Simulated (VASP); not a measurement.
# Ca32HO31 (a cell with a defect) in VASP: further runs

Ca32HO31 (a cell with a defect) is run at these levels: PBEsol; tasks: single point, relaxation of the atoms.

Program: VASP 6.6.1. These are calculated values, not measurements. Logs are shortened: lines on timing, memory, paths and dates and some standing lists are left out, and cuts for length are marked.

### 1 The cell of the first run

The cell holds a defect, 64 atoms: a = 9.535 Å, b = 9.535 Å, c = 9.535 Å, α = 90.00°, β = 90.00°, γ = 90.00°.

### 2 Single point, PBEsol, collinear spin

Input file INCAR:

```
SYSTEM = Ca32HO31
ALGO = Normal
EDIFF = 1E-6
ENCUT = 520
GGA = PS
GGA_COMPAT = .False.
ISIF = 2
ISMEAR = -1
ISPIN = 2
ISYM = -1
KPAR = 1
LASPH = .True.
LCHARG = .True.
LELF = .True.
LORBIT = 11
LREAL = Auto
LVHAR = .True.
LWAVE = .False.
MAGMOM = 0 0 0 0 0 0 0 0 0 0 0 0 0 0 0 0 0 0 0 0 0 0 0 0 0 0 0 0 0 0 0 0.286 0 0 0 0.286 0 0 0 0.286 0 0.286 0 0.286 0 0 0 0 0 0 0.286 0.286 0 0 0 0 0 0 0 0 0 0 0 0
NBANDS = 296
NELECT = 508.0
NELM = 200
PREC = Accurate
SIGMA = 0.05
```

Input file KPOINTS:

```
explicit points
1
Reciprocal
  0.25000000   0.25000000   0.25000000 1
```

Input file POSCAR:

```
Ca32HO31
1.0
    9.5352000000      0.0000000000      0.0000000000
    0.0000000000      9.5352000000      0.0000000000
    0.0000000000      0.0000000000      9.5352000000
O H Ca
31 1 32
Direct
    0.2496620000      0.0004590000      0.9994920000
    0.2496150000      0.0003960000      0.4995790000
    0.2497050000      0.5005230000      0.9996210000
    0.7497000000      0.0004470000      0.9994900000
    0.7495680000      0.0004600000      0.4995510000
    0.7496770000      0.5004410000      0.9994710000
    0.7496150000      0.5003980000      0.4994740000
    0.9999820000      0.2510970000      0.9995880000
    0.0004780000      0.2516990000      0.5001170000
    0.0000090000      0.7501750000      0.9996200000
    0.0012120000      0.7486670000      0.4995270000
    0.4989810000      0.2510260000      0.9994090000
    0.4974660000      0.2525820000      0.4995280000
    0.4990040000      0.7502700000      0.9994800000
    0.4984040000      0.7496440000      0.4990640000
    0.0002740000      0.0006680000      0.2499610000
    0.0004090000      0.0005430000      0.7490080000
    0.0007730000      0.5010210000      0.2506350000
    0.0021070000      0.5005400000      0.7475060000
    0.4994170000      0.0004120000      0.2498060000
    0.4994000000      0.0003760000      0.7489840000
    0.4980230000      0.5004200000      0.2511810000
    0.4989050000      0.4999980000      0.7483070000
    0.2502480000      0.2513250000      0.2508500000
    0.2496800000      0.2525260000      0.7476790000
    0.2496520000      0.7483220000      0.2516620000
    0.2491600000      0.7493630000      0.7486650000
    0.7497210000      0.2506300000      0.2501670000
    0.7496400000      0.2507520000      0.7491690000
    0.7495810000      0.7498940000      0.2499950000
    0.7496760000      0.7499250000      0.7492100000
    0.2494310000      0.5004010000      0.4998710000
    0.9992960000      0.0004180000      0.9996560000
    0.9980630000      0.0003800000      0.4995830000
    0.9979890000      0.5002780000      0.9995730000
    0.9899540000      0.5002870000      0.4994690000
    0.4999420000      0.0003370000      0.9996050000
    0.5012930000      0.0003380000      0.4997040000
    0.5012100000      0.5003930000      0.9996630000
    0.5091990000      0.5004110000      0.4998230000
    0.2496160000      0.2488200000      0.9995320000
    0.2495600000      0.2408450000      0.4994410000
    0.2496900000      0.7520420000      0.9995000000
    0.2498530000      0.7599640000      0.4996120000
    0.7496540000      0.2500550000      0.9994900000
    0.7497210000      0.2488130000      0.4994920000
    0.7496770000      0.7508290000      0.9996970000
    0.7496670000      0.7520350000      0.4994940000
    0.2495390000      0.0005150000      0.2480310000
    0.2495570000      0.0002950000      0.7511270000
    0.2495540000      0.5003690000      0.2399640000
    0.2497150000      0.5005000000      0.7593220000
    0.7496430000      0.0005570000      0.2491630000
    0.7496170000      0.0003870000      0.7500070000
    0.7495390000      0.5003990000      0.2480480000
    0.7494450000      0.5005680000      0.7512070000
    0.0001370000      0.2509730000      0.2501020000
    0.9996140000      0.2503750000      0.7495060000
    0.9996360000      0.7503430000      0.2495220000
    0.9995770000      0.7504030000      0.7495920000
    0.4995970000      0.2503960000      0.2494850000
    0.4996580000      0.2503080000      0.7496170000
    0.4996780000      0.7504950000      0.2495070000
    0.4991220000      0.7499090000      0.7490170000
```

Potentials or basis: VASP PAW PBE potentials, release 64 (O, H, Ca_sv).

Command:

```sh
cat potpaw_PBE.64/O/POTCAR potpaw_PBE.64/H/POTCAR potpaw_PBE.64/Ca_sv/POTCAR > POTCAR
mpirun -np 4 vasp_std > vasp.out
```

OUTCAR:

```text
SYSTEM = Ca32HO31
   EDIFF = 1E-6
   ENCUT = 520
   GGA = PS
   ISIF = 2
   ISMEAR = -1
   ISPIN = 2
   ISYM = -1
   LASPH = .True.
   LORBIT = 11
   LREAL = Auto
   NELECT = 508.0
   NELM = 200
   PREC = Accurate

 ion  position               nearest neighbor table
   1  0.250  0.000  0.999-  41 2.37  50 2.37  43 2.37  49 2.37  37 2.39  33 2.39
   2  0.250  0.000  0.500-  44 2.29  42 2.29  50 2.40  49 2.40  34 2.40  38 2.40
   3  0.250  0.501  1.000-  52 2.29  51 2.29  39 2.40  43 2.40  41 2.40  35 2.40
   4  0.750  0.000  0.999-  54 2.38  33 2.38  45 2.38  47 2.38  53 2.38  37 2.38
   5  0.750  0.000  0.500-  38 2.37  46 2.37  48 2.37  34 2.37  53 2.39  54 2.39
   6  0.750  0.500  0.999-  56 2.37  35 2.37  39 2.37  55 2.37  45 2.39  47 2.39
[... 23 lines left out ...]
  30  0.750  0.750  0.250-  55 2.38  48 2.38  63 2.38  59 2.38  47 2.39  53 2.39
  31  0.750  0.750  0.749-  56 2.38  48 2.38  60 2.38  54 2.39  47 2.39  64 2.39
  32  0.249  0.500  0.500-
  33  0.999  0.000  1.000-   4 2.38  10 2.39  16 2.39   1 2.39  17 2.39   8 2.39
  34  0.998  0.000  0.500-   5 2.37  17 2.38  16 2.38   9 2.40   2 2.40  11 2.40
  35  0.998  0.500  1.000-   6 2.37   8 2.38  10 2.38  18 2.39   3 2.40  19 2.40
  36  0.990  0.500  0.499-   7 2.29  19 2.37  11 2.37   9 2.37  18 2.37
  37  0.500  0.000  1.000-   4 2.38  14 2.38  20 2.39   1 2.39  21 2.39  12 2.39
  38  0.501  0.000  0.500-   5 2.37  21 2.38  20 2.38  15 2.39   2 2.40  13 2.41
  39  0.501  0.500  1.000-   6 2.37  12 2.38  14 2.38  23 2.40   3 2.40  22 2.40
  40  0.509  0.500  0.500-   7 2.29  13 2.37  23 2.37  22 2.37  15 2.38
  41  0.250  0.249  1.000-   1 2.37  12 2.38   8 2.38  24 2.40   3 2.40  25 2.40
  42  0.250  0.241  0.499-   2 2.29  13 2.37  25 2.37  24 2.37   9 2.38
  43  0.250  0.752  0.999-   1 2.37  14 2.38  10 2.38  27 2.39   3 2.40  26 2.40
  44  0.250  0.760  0.500-   2 2.29  26 2.37  15 2.37  11 2.37  27 2.38
  45  0.750  0.250  0.999-   4 2.38  29 2.39   8 2.39   6 2.39  12 2.39  28 2.39
  46  0.750  0.249  0.499-   5 2.37  28 2.38  29 2.38   9 2.39   7 2.40  13 2.41
  47  0.750  0.751  1.000-   4 2.38  30 2.39  10 2.39   6 2.39  31 2.39  14 2.39
  48  0.750  0.752  0.499-   5 2.37  30 2.38  31 2.38  15 2.40  11 2.40   7 2.40
  49  0.250  0.001  0.248-   1 2.37  16 2.38  20 2.38  24 2.39   2 2.40  26 2.40
  50  0.250  0.000  0.751-   1 2.37  17 2.38  21 2.38  27 2.39   2 2.40  25 2.41
  51  0.250  0.500  0.240-   3 2.29  26 2.37  22 2.37  18 2.37  24 2.38
  52  0.250  0.501  0.759-   3 2.29  19 2.36  25 2.37  27 2.38  23 2.38
  53  0.750  0.001  0.249-   4 2.38  28 2.38  20 2.39   5 2.39  16 2.39  30 2.39
  54  0.750  0.000  0.750-   4 2.38  21 2.39  29 2.39   5 2.39  31 2.39  17 2.39
  55  0.750  0.500  0.248-   6 2.37  30 2.38  28 2.38  18 2.40   7 2.40  22 2.40
  56  0.749  0.501  0.751-   6 2.37  31 2.38  29 2.38  23 2.39   7 2.40  19 2.41
  57  0.000  0.251  0.250-   9 2.38  18 2.38  24 2.38  16 2.39  28 2.39   8 2.39
  58  1.000  0.250  0.750-   9 2.38  17 2.38  29 2.38  25 2.38   8 2.38  19 2.39
  59  1.000  0.750  0.250-  18 2.38  10 2.38  11 2.38  26 2.38  30 2.38  16 2.39
  60  1.000  0.750  0.750-  27 2.38  19 2.38  31 2.38  10 2.38  11 2.38  17 2.39
  61  0.500  0.250  0.249-  24 2.38  20 2.38  22 2.38  13 2.38  12 2.38  28 2.38
  62  0.500  0.250  0.750-  23 2.38  12 2.38  21 2.38  29 2.38  25 2.38  13 2.38
  63  0.500  0.750  0.250-  15 2.38  30 2.38  20 2.38  14 2.38  26 2.38  22 2.38
  64  0.499  0.750  0.749-  23 2.38  15 2.38  27 2.38  14 2.39  21 2.39  31 2.39

IMPORTANT INFORMATION: All symmetrisations will be switched off!
NOSYMM: (Re-)initialisation of all symmetry stuff for point group C_1.

----------------------------------------------------------------------------------------

                                     Primitive cell

  volume of cell :     866.9408

  direct lattice vectors                    reciprocal lattice vectors
     9.535200000  0.000000000  0.000000000     0.104874570  0.000000000  0.000000000
[... 48 lines left out ...]
  ---------------------------------------------------
  free energy    TOTEN  =      -414.83147743 eV

  energy without entropy =     -414.65408027  energy(sigma->0) =     -414.74277885

 E-fermi :   6.2457     XC(G=0): -10.8522

 val. band max:        6.2387739930   @ k =   0.2500   0.2500   0.2500
 cond. band min:       6.3018257242   @ k =   0.2500   0.2500   0.2500
 fundamental gap:      0.0630517312
 Fermi energy:         6.2457397559

 spin component 1

 k-point     1 :       0.2500    0.2500    0.2500
  band No.  band energies     occupation
      1     -35.0297      1.00000
      2     -35.0018      1.00000
      3     -35.0016      1.00000
      4     -34.9988      1.00000
      5     -34.9844      1.00000
      6     -34.9826      1.00000
[... 258 lines left out ...]
    265       7.7343      0.00000
    266       7.8053      0.00000
 Fermi energy:         6.2457397559

 spin component 2

 k-point     1 :       0.2500    0.2500    0.2500
  band No.  band energies     occupation
      1     -35.0296      1.00000
      2     -35.0018      1.00000
      3     -35.0015      1.00000
      4     -34.9988      1.00000
      5     -34.9843      1.00000
      6     -34.9825      1.00000
[... 258 lines left out ...]
    265       7.7345      0.00000
    266       7.8055      0.00000
 [bands above 266 left out]

------------------------ aborting loop because EDIFF is reached ----------------------------------------

  FORCE on cell =-STRESS in cart. coord.  units (eV):
  Direction    XX          YY          ZZ          XY          YZ          ZX
  --------------------------------------------------------------------------------------
  -------------------------------------------------------------------------------------
  Total       10.4118942     10.4040000     10.4128661      0.7447439      0.7493890      0.7332129
  in kB       19.2420310     19.2274418     19.2438271      1.3763475      1.3849322      1.3550374
  external PRESSURE =      19.2377666 kB  Pullay stress =       0.0000000 kB

 VOLUME and BASIS-vectors are now :
 -----------------------------------------------------------------------------
  energy-cutoff  :      520.00
  volume of cell :      866.94
      direct lattice vectors                 reciprocal lattice vectors
     9.535200000  0.000000000  0.000000000     0.104874570  0.000000000  0.000000000
     0.000000000  9.535200000  0.000000000     0.000000000  0.104874570  0.000000000
     0.000000000  0.000000000  9.535200000     0.000000000  0.000000000  0.104874570

 POSITION                                       TOTAL-FORCE (eV/Angst)
 -----------------------------------------------------------------------------------
      2.38058      0.00438      9.53036        -0.001313     -0.000153      0.007172
      2.38013      0.00378      4.76359         0.002851     -0.000418     -0.000109
      2.38099      4.77259      9.53159        -0.002719     -0.007308      0.004913
      7.14854      0.00426      9.53034        -0.000026      0.000381      0.005376
      7.14728      0.00439      4.76332         0.006983     -0.003744      0.002928
      7.14832      4.77181      9.53016        -0.000468     -0.002119      0.006563
[... 56 lines left out ...]
      4.76453      7.15612      2.37910         0.000390      0.001185     -0.001997
      4.75923      7.15053      7.14203         0.004616      0.006366      0.007559
 -----------------------------------------------------------------------------------
    total drift:                                0.007480     -0.001439      0.003747

  FREE ENERGIE OF THE ION-ELECTRON SYSTEM (eV)
  ---------------------------------------------------
  free  energy   TOTEN  =      -414.8314774336 eV

  energy  without entropy=     -414.6540802709  energy(sigma->0) =     -414.74277885

 total charge

# of ion       s       p       d       tot
------------------------------------------
    1        1.546   3.445   0.000   4.991
    2        1.547   3.450   0.000   4.997
    3        1.547   3.450   0.000   4.997
    4        1.546   3.443   0.000   4.989
    5        1.546   3.445   0.000   4.991
    6        1.546   3.445   0.000   4.991
[... 56 lines left out ...]
   63        2.043   5.881   0.337   8.261
   64        2.043   5.880   0.337   8.261
--------------------------------------------------
tot        113.841 294.830  10.868 419.539

 magnetization (x)

# of ion       s       p       d       tot
------------------------------------------
    1       -0.000  -0.000   0.000  -0.000
    2       -0.000  -0.000   0.000  -0.000
    3       -0.000  -0.000   0.000  -0.000
    4       -0.000  -0.000   0.000  -0.000
    5       -0.000  -0.000   0.000  -0.000
    6       -0.000  -0.000   0.000  -0.000
[... 56 lines left out ...]
   63        0.000   0.000   0.000   0.000
   64        0.000   0.000   0.000   0.000
--------------------------------------------------
tot          0.000  -0.001   0.002   0.001
```

It took 8.4 min on 4 MPI ranks of Intel Xeon Platinum 8488C (Sapphire Rapids), shared host; peak memory 0.48 GiB.

What came out:

- Free energy: -414.8315 eV
- Largest force: 0.035 eV/Å
- Net moment: 0.00 μB per cell
- Valence electrons inside the program's atomic spheres: O 4.99, 5.00 (each value once); H 0.53; Ca 8.26, 8.27 (each value once)

Forces in eV/Å, atoms in the order of the input:
```
O   -0.001  0.000  0.007
O    0.003  0.000  0.000
O   -0.003 -0.007  0.005
O    0.000  0.000  0.005
O    0.007 -0.004  0.003
O    0.000 -0.002  0.007
O   -0.003  0.002  0.008
O    0.002 -0.011  0.003
O    0.012 -0.009  0.000
O   -0.004 -0.003 -0.001
O    0.027 -0.014  0.001
O    0.014 -0.010  0.008
O    0.000  0.001  0.000
O    0.011 -0.014  0.000
O    0.006 -0.016 -0.004
O   -0.009 -0.009 -0.001
O   -0.022 -0.006  0.009
O    0.001 -0.002 -0.004
O   -0.023 -0.005 -0.002
O   -0.005  0.002  0.004
O   -0.008 -0.002  0.006
O   -0.024  0.001  0.025
O   -0.015 -0.006  0.009
O   -0.005  0.012 -0.011
O   -0.001 -0.007 -0.007
O    0.000 -0.004  0.005
O   -0.004 -0.001 -0.011
O    0.000  0.010 -0.013
O    0.002  0.002  0.004
O    0.004  0.010 -0.003
O   -0.006  0.003  0.000
H    0.006  0.002 -0.009
Ca  -0.008  0.004 -0.007
Ca  -0.004  0.006 -0.009
Ca   0.004  0.008  0.001
Ca   0.013  0.012  0.008
Ca   0.012  0.008 -0.006
Ca  -0.004  0.008 -0.006
Ca   0.004  0.014 -0.013
Ca  -0.005  0.004 -0.019
Ca  -0.007  0.001  0.002
Ca   0.000  0.006  0.012
Ca   0.001  0.002  0.003
Ca  -0.019 -0.005  0.002
Ca  -0.004 -0.008  0.002
Ca  -0.008 -0.001  0.000
Ca  -0.004  0.008 -0.009
Ca  -0.007  0.002  0.008
Ca   0.003 -0.005 -0.003
Ca   0.015  0.009  0.001
Ca   0.006  0.002  0.010
Ca   0.003  0.000 -0.017
Ca   0.001 -0.008 -0.007
Ca   0.006  0.002  0.003
Ca   0.008 -0.007 -0.007
Ca   0.016 -0.002 -0.005
Ca  -0.001 -0.001 -0.002
Ca   0.002  0.006  0.006
Ca  -0.004  0.013  0.002
Ca   0.002  0.005  0.001
Ca   0.009 -0.004  0.002
Ca   0.000  0.004 -0.003
Ca   0.000  0.001 -0.002
Ca   0.005  0.006  0.008
```

Levels at points of the mesh, in eV from the Fermi level:
Spin up:
| k point | band 252 | band 253 | band 254 | band 255 | band 256 | band 257 |
| --- | --- | --- | --- | --- | --- | --- |
| (0.25, 0.25, 0.25) | -4.21 | -4.21 | -0.01 | 0.06 | 0.06 | 0.53 |
Spin down:
| k point | band 251 | band 252 | band 253 | band 254 | band 255 | band 256 | band 257 | band 258 |
| --- | --- | --- | --- | --- | --- | --- | --- | --- |
| (0.25, 0.25, 0.25) | -4.36 | -4.21 | -4.21 | -0.01 | 0.06 | 0.06 | 0.53 | 0.55 |

Caveat: the cell carries a net charge on a neutralising background, which shifts energy and pressure; the cell is charged against a uniform background, so pressure and absolute levels hang on convention; the PAW data sets were made with another functional, which shifts forces and pressure a little.

[end of part 1 of 2]
